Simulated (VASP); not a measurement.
Input of a VASP 6.6.1 run:

Contents of INCAR:

```
SYSTEM = AlN
ALGO = Normal ; DIPOL = 0.5 0.5 0.374
EDIFF = 1E-6 ; ENCUT = 520
GGA = PE ; GGA_COMPAT = .False.
IDIPOL = 3 ; ISIF = 2
ISMEAR = 0 ; IVDW = 12
LASPH = .True. ; LCHARG = .False.
LDIPOL = .True. ; LREAL = .False.
LWAVE = .False. ; NBANDS = 16
NELM = 120 ; NELMDL = -8
PREC = Accurate ; SIGMA = 0.05
```

File KPOINTS:

```
k-points
0
Gamma
  9 9 1
  0 0 0
```

Contents of POSCAR:

```
AlN
1.0
    3.1214342214      0.0000000000      0.0000000000
   -1.5607171107      2.7032413320      0.0000000000
    0.0000000000      0.0000000000     17.5000000000
Al N
2 2
Direct
    0.3333333333      0.6666666667      0.2571428571
    0.8333333333      1.0000000000      0.4914285714
    0.6666666667      0.3333333333      0.2571428571
    0.5000000000      1.3333333333      0.4914285714
```

Potentials or basis: VASP PAW PBE potentials, release 64 (Al, N).

The run is started by

```bash
$ cat potpaw_PBE.64/Al/POTCAR potpaw_PBE.64/N/POTCAR > POTCAR
$ mpirun -np 1 vasp_std > vasp.out
```

Problem. What does it give for the band gap on the k mesh?

Solution. 2.41 eV (least direct gap 3.23 eV).

Problem. Estimate the largest force.

Solution. 0.083 eV/Å.

Problem. Predict the dispersion energy per atom.

Solution. -0.121 eV.

Forces in eV/Å, atoms in the order of the input:
```
Al  -0.003 -0.005  0.083
Al   0.003  0.005 -0.083
N    0.022 -0.003 -0.015
N   -0.022  0.003  0.015
```

Caveat: the cell differs from its parent crystal (layers slid over each other).

Time and hardware: the PBE+D3(BJ) single point behind this (4 atoms in its input) took 2.8 min of wall time on one MPI rank of Intel Xeon 8259CL. The host was shared with other jobs.
